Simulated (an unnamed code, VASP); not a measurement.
## SnSe2 in VASP and in the unnamed code

Contents of INCAR:

```
PREC = Accurate
ENCUT = 600
EDIFF = 1E-7
ISMEAR = 0
SIGMA = 0.01
LREAL = F
LASPH = T
NELM = 80
ALGO = Normal
ISIF = 3
LWAVE = F
LCHARG = F
GGA = PE
IBRION = 2
NSW = 80
EDIFFG = -0.01
```

Contents of KPOINTS:

```
Automatic mesh
0
Gamma
  12 12 6
```

The input POSCAR:

```
SnSe2
1.0
    3.8110000000      0.0000000000      0.0000000000
   -1.9055000000      3.3004228100      0.0000000000
    0.0000000000      0.0000000000      6.1360000000
Sn Se
1 2
Direct
    0.0000000000      0.0000000000      0.0000000000
    0.3333333333      0.6666666667      0.2490000000
    0.6666666667      0.3333333333      0.7510000000
```

Input for the unnamed code:

```yaml
crystal:
  lattice:
    - [3.811, 0.0, 0.0]
    - [-1.9055, 3.30042281, 0.0]
    - [0.0, 0.0, 6.136]
  atoms:
    - { symbol: Sn, position: [0.0, 0.0, 0.0] }
    - { symbol: Se, position: [0.3333333333333333, 0.6666666666666666, 0.249] }
    - { symbol: Se, position: [0.6666666666666666, 0.3333333333333333, 0.751] }
kpoints:
  mp_grid:
    grid: [12, 12, 6]
hamiltonian:
  xc: pbe
  pseudopotentials:
    kind: paw
scf:
  occupations:
    method: fixed
relax:
  cell: {}
```

Alike in both runs: task relaxation of cell and atoms; functional PBE; k mesh 12 × 12 × 6; no spin polarisation.

|  | VASP | unnamed code |
| --- | --- | --- |
| version | VASP 6.6.1 | unnamed code |
| potentials or method | VASP PAW PBE potentials, release 64 (Sn_d, Se) | plane waves, PAW |
| plane-wave cutoff (eV) | 600 | 420 |
| occupations | gaussian, width 0.01 eV | fixed |
| valence electrons in the cell | 26 | 46 |

|  | VASP | unnamed code | unnamed code less VASP |
| --- | --- | --- | --- |
| relaxed volume (Å³/atom) | 29.79 | 30.29 | +0.502 |
| relaxed cell length with the largest relative difference (Å) | 6.875 | 6.999 | +0.1243 |

VASP's potentials hold 26 valence electrons a cell and the unnamed code's 46, so a difference there can come from the potentials and not from the codes.

Noted on VASP's run: the volume moved by over 15 %.
